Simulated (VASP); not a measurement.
**TiIn: single point with PBE**

System: TiIn, a slab with vacuum.

```xyz
6
Lattice="2.9826 0.0000 0.0000 0.0000 2.9826 0.0000 0.0000 0.0000 25.6665" Properties=species:S:1:pos:R:3 pbc="T T T"
Ti    1.4913    1.4913    7.5000
Ti    1.4913    1.4913   11.7666
Ti    1.4913    1.4913   16.0332
In    0.0000    0.0000    9.6333
In    0.0000    0.0000   13.8999
In    0.0000    0.0000   18.1665
```

- Program: VASP 6.6.1
- Task: single point
- Functional: PBE
- Potentials or basis: VASP PAW PBE potentials, release 64 (Ti_sv, In_d)
- Cutoff: 400 eV
- k mesh: 9 × 9 × 1
- Occupations: fermi-dirac, width 0.05 eV
- Spin: no spin polarisation
- Dipole correction: yes
- Further INCAR settings: ALGO = Normal; EDIFF = 1e-06; NBANDS = 46; NELMDL = -8

```
Largest force          : 0.202 eV/Å
Band gap on the k mesh : zero (an odd number of electrons rules out a gap without spin polarisation)
```

Forces on the atoms (eV/Å):
```
Ti   0.000  0.000  0.090
Ti   0.000  0.000  0.077
Ti   0.000  0.000  0.175
In   0.000  0.000 -0.202
In   0.000  0.000 -0.078
In   0.000  0.000 -0.063
```

Levels at points of the mesh, in eV from the Fermi level:
```csv
k point,band 36,band 37,band 38,band 39,band 40,band 41
"(0.00, 0.00, 0.00)",-0.66,-0.63,-0.03,0.05,0.24,1.33
```

Wall time 5.8 min on 1 thread of Intel(R) Xeon(R) Processor (Emerald Rapids), on a shared host, peak memory 0.29 GiB.

Caveat: spin-orbit coupling is left out, which moves the levels of the heavy elements.
